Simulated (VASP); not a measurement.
# NaTbBr4: single point with PBE

Crystal: NaTbBr4.

```xyz
6
Lattice="0.0000 4.4239 4.4239 4.4239 0.0000 4.4239 4.4239 4.4239 0.0000" Properties=species:S:1:pos:R:3 pbc="T T T"
Na    6.6359    6.6359    6.6359
Tb    0.0000    0.0000    0.0000
Br    5.5430    5.5430    3.3049
Br    3.3049    5.5430    5.5430
Br    3.3049    3.3049    3.3049
Br    5.5430    3.3049    5.5430
```

The cell was generated, and may not be a known phase.

```json
{
 "Program": "VASP 6.6.1",
 "Task": "single point",
 "Functional": "PBE",
 "Potentials or basis": "VASP PAW PBE potentials, release 64 (Na_pv, Tb, Br)",
 "Cutoff": "690 eV",
 "k mesh": "4 × 4 × 4",
 "Occupations": "gaussian, width 0.1 eV",
 "Spin": "no spin polarisation",
 "Dipole correction": "no",
 "Second try": "not_converged",
 "Further INCAR settings": "ALGO = All; EDIFF = 1e-06; NBANDS = 36"
}
```

The pressure is 3.4 GPa, the largest force is 0.373 eV/Å and the band gap on the k mesh is zero (bands 27 and 28 overlap by 0.04 eV).

Forces in eV/Å, atoms in the order of the input:
```
Na   0.000  0.000  0.000
Tb   0.000  0.000  0.000
Br  -0.215 -0.215  0.215
Br   0.215 -0.215 -0.215
Br   0.215  0.215  0.215
Br  -0.215  0.215 -0.215
```

Levels at points of the mesh, in eV from the Fermi level:
| k point | band 24 | band 25 | band 26 | band 27 | band 28 | band 29 | band 30 | band 31 |
| --- | --- | --- | --- | --- | --- | --- | --- | --- |
| (0.00, 0.00, 0.00) | -0.09 | -0.09 | 0.06 | 0.06 | 0.06 | 0.20 | 0.20 | 0.20 |
| (0.50, 0.00, 0.00) | -0.07 | -0.07 | 0.02 | 0.02 | 0.03 | 0.03 | 0.04 | 0.74 |
| (0.50, 0.50, 0.00) | -0.18 | -0.09 | -0.01 | -0.01 | 0.02 | 0.02 | 0.05 | 1.84 |

Run time: 3 min on 4 MPI ranks on Intel(R) Xeon(R) 6975P-C (Granite Rapids) (shared host), peak memory 0.5 GiB a rank.

Caveat: the cell stands under pressure; spin-orbit coupling is left out, which moves the levels of the heavy elements; the run has no spin polarisation; semilocal functionals describe open f shells poorly, which spoils levels, moments and volumes. Spin polarisation is off, so any magnetic state and its effect on volume and gap are missing.
